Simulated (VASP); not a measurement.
A run of VASP 6.6.1:

The input INCAR:

```
PREC     = Accurate       # precision mode
ENCUT    = 600            # plane-wave cutoff, eV
EDIFF    = 1E-7           # SCF threshold, eV
ISMEAR   = 0              # smearing method
SIGMA    = 0.1            # smearing width, eV
LREAL    = False          # projectors in reciprocal space
LASPH    = True           # aspherical terms in the spheres
NELM     = 100            # most SCF steps
ALGO     = Fast           # electronic algorithm
ISIF     = 3              # what is computed and relaxed
LWAVE    = False          # write WAVECAR
LCHARG   = False          # write CHGCAR
GGA      = PE             # functional
IBRION   = 2              # ionic algorithm
NSW      = 80             # ionic steps
EDIFFG   = -0.001         # ionic threshold
```

KPOINTS

```
regular mesh
0
Gamma
  8 8 8
```

POSCAR

```
MoW7
1.0
   -3.1801028217      3.1801028217      3.1801028217
    3.1801028217     -3.1801028217      3.1801028217
    3.1801028217      3.1801028217     -3.1801028217
Mo W
1 7
Direct
    0.0000000000      0.0000000000      0.0000000000
    0.5000000000      0.0000000000      0.5000000000
    0.5000000000      0.5000000000      0.5000000000
    0.0000000000      0.5000000000      0.5000000000
    0.0000000000      0.5000000000      0.0000000000
    0.5000000000      0.5000000000      0.0000000000
    0.5000000000      0.0000000000      0.0000000000
    0.0000000000      0.0000000000      0.5000000000
```

Potentials or basis: VASP PAW PBE potentials, release 64 (Mo_sv, W_sv).

The run is started by

```sh
$ cat potpaw_PBE.64/Mo_sv/POTCAR potpaw_PBE.64/W_sv/POTCAR > POTCAR
$ mpirun -np 1 vasp_std > vasp.out
```

Hardware: 1 thread of Intel(R) Xeon(R) Platinum 8259CL CPU @ 2.50GHz (Skylake/Cascade Lake) (shared host).

Estimate the wall time of this run.

Run time: 14 min on 1 thread of Intel(R) Xeon(R) Platinum 8259CL CPU @ 2.50GHz (Skylake/Cascade Lake), with other jobs on the host, peak memory 0.48 GiB. Counts: scf iterations 37, k points 29, ion steps 3.
